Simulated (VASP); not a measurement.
Runs of VASP 6.6.1 on PbSe. The structure is that of space group Fm-3m (No. 225), or close to it. The cells are those of the table. 

```tsv
level	cell	k mesh	cutoff (eV)	gap on the mesh (eV)	pressure (GPa)
r2SCAN	a = 4.411 Å, angles 60.0°, 2 atoms	6 × 6 × 6	550	0.76	-1.4
PBE	a = 4.368 Å, angles 60.0°, 2 atoms	8 × 8 × 8	500	0.38	0.9
r2SCAN	a = 4.368 Å, angles 60.0°, 2 atoms	6 × 6 × 6	550	0.67	0.0
PBE	a = 4.306 Å, angles 60.0°, 2 atoms	6 × 6 × 6	500	0.24	(a)
r2SCAN	a = 4.454 Å, angles 60.0°, 2 atoms	6 × 6 × 6	550	(b)	-2.7
r2SCAN	a = 4.368 Å, angles 60.0°, 2 atoms	8 × 8 × 8	550	0.67	0.0
r2SCAN	a = 4.279 Å, angles 60.0°, 2 atoms	6 × 6 × 6	550	0.45	3.7
PBE	a = 4.439 Å, angles 60.0°, 2 atoms	6 × 6 × 6	500	0.52	-1.3
PBE	a = 4.482 Å, angles 60.0°, 2 atoms	6 × 6 × 6	500	0.59	-2.4
PBE	a = 4.395 Å, angles 60.0°, 2 atoms	6 × 6 × 6	500	0.44	0.0
r2SCAN	a = 4.324 Å, angles 60.0°, 2 atoms	6 × 6 × 6	550	0.57	1.7
PBE	a = 4.351 Å, angles 60.0°, 2 atoms	6 × 6 × 6	500	0.34	1.5
```

Alike in all rows: task single point; potentials or basis VASP PAW PBE potentials, release 64 (Pb_d, Se); no spin polarisation; smearing gaussian 0.01 eV.

Q: Fill in the values left out.

A: (a) 3.3; (b) 0.84.

Caveats: spin-orbit coupling is left out, which moves the levels of the heavy elements; the PAW data sets were made with another functional, which shifts forces and pressure a little (at least some runs); the cell stands under pressure (at least some runs).

A k mesh can miss the band edges, and the runs leave out spin-orbit coupling on Pb, Se.

Wall-clock times with 2 atoms in the input: PBE single point (6 runs), 22 to 35 s each; r2SCAN single point (6 runs), 2.1 to 3.4 min each. They ran on one MPI rank of Intel Xeon 8259CL. Launch command: `mpirun -np 1 vasp_std > vasp.out`. This isn't a like-for-like benchmark. The hosts were shared with other jobs.
